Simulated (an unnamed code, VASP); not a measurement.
**Two plane-wave programs on Cd2SeO**

The input POSCAR:

```
Cd2SeO
1.0
    3.6906744667      0.0000000000      0.0000000000
    0.0000000000      3.6906744667      0.0000000000
    0.0000000000      0.0000000000      5.0563230498
O Cd Se
1 2 1
Direct
    0.0000000000      0.0000000000      0.0000000000
    0.0000000000      0.0000000000      0.5000000000
    0.5000000000      0.5000000000      0.0000000000
    0.5000000000      0.5000000000      0.5000000000
```

File INCAR.step1:

```
SYSTEM = Cd2SeO
PREC = Accurate
ENCUT = 520
ISMEAR = -1
SIGMA = 0.02
LREAL = .FALSE.
LASPH = .TRUE.
NELM = 100
NBANDS = 26
GGA = PE
ALGO = Normal
EDIFF = 1E-4
LWAVE = .TRUE.
LCHARG = .FALSE.
```

INCAR.step2

```
SYSTEM = Cd2SeO
PREC = Accurate
ENCUT = 520
EDIFF = 1E-6
ISMEAR = -1
SIGMA = 0.02
LREAL = .FALSE.
LASPH = .TRUE.
NELM = 100
ALGO = Normal
ISIF = 2
LWAVE = .FALSE.
LCHARG = .TRUE.
METAGGA = R2SCAN
LMIXTAU = .TRUE.
LELF = .TRUE.
LVHAR = .TRUE.
NBANDS = 26
ISTART = 1
```

The input KPOINTS:

```
Automatic mesh
0
G
  6 6 4
  0 0 0
```

Input for the unnamed code:

```yaml
crystal:
  lattice:
    - [3.6906744667, 0.0, 0.0]
    - [0.0, 3.6906744667, 0.0]
    - [0.0, 0.0, 5.0563230498]
  atoms:
    - { symbol: O, position: [0.0, 0.0, 0.0] }
    - { symbol: Cd, position: [0.0, 0.0, 0.5] }
    - { symbol: Se, position: [0.5, 0.5, 0.5] }
    - { symbol: Cd, position: [0.5, 0.5, 0.0] }
kpoints:
  mp_grid: { grid: [6, 6, 4] }
hamiltonian:
  xc: r2scan
scf:
  occupations: { method: fermi_dirac, width: 0.02 }
  n_extra_bands: 5
output:
  forces: true
  stress: true
  eigenvalues: true
```

Alike in both runs: task single point; functional r2SCAN; k mesh 6 × 6 × 4; occupations fermi-dirac, width 0.02 eV; no spin polarisation.

|  | VASP | unnamed code |
| --- | --- | --- |
| version | VASP 6.6.1 | unnamed code |
| potentials or method | VASP PAW PBE potentials, release 64 (O, Cd, Se) | plane waves, PAW |
| plane-wave cutoff (eV) | 520 | 500 |
| valence electrons in the cell | 36 | 62 |

VASP gave:

* pressure (GPa): 7.4

**Question.** What did the unnamed code give for the same quantities?

**Answer.** Pressure (GPa): 6.5.

VASP's potentials were made for PBE, not for r2SCAN. With one functional, cell and mesh, what is left measures potentials, basis and numerics. VASP's potentials hold 36 valence electrons a cell and the unnamed code's 62, so a difference there can come from the potentials and not from the codes.

Time and hardware:

|  | unnamed code | VASP |
| --- | --- | --- |
| wall time | 6.1 s | not given |
| run on | 2 threads | 1 core |
| processor | Arm Neoverse V1 | Intel Xeon 6975P-C (Granite Rapids) |
| launch command | `dft run input.yaml --threads 2 --pin off --max-ram 2764MiB --backend cpu --events-out ev --progress --plain --runs-dir out` | `mpirun -np 1 vasp_std > vasp.out` |

Each time is that of a single run on a host shared with other jobs, which can slow it. A run may also have computed things that aren't shown. The unnamed code was a development build. These times show the scale of the cost.
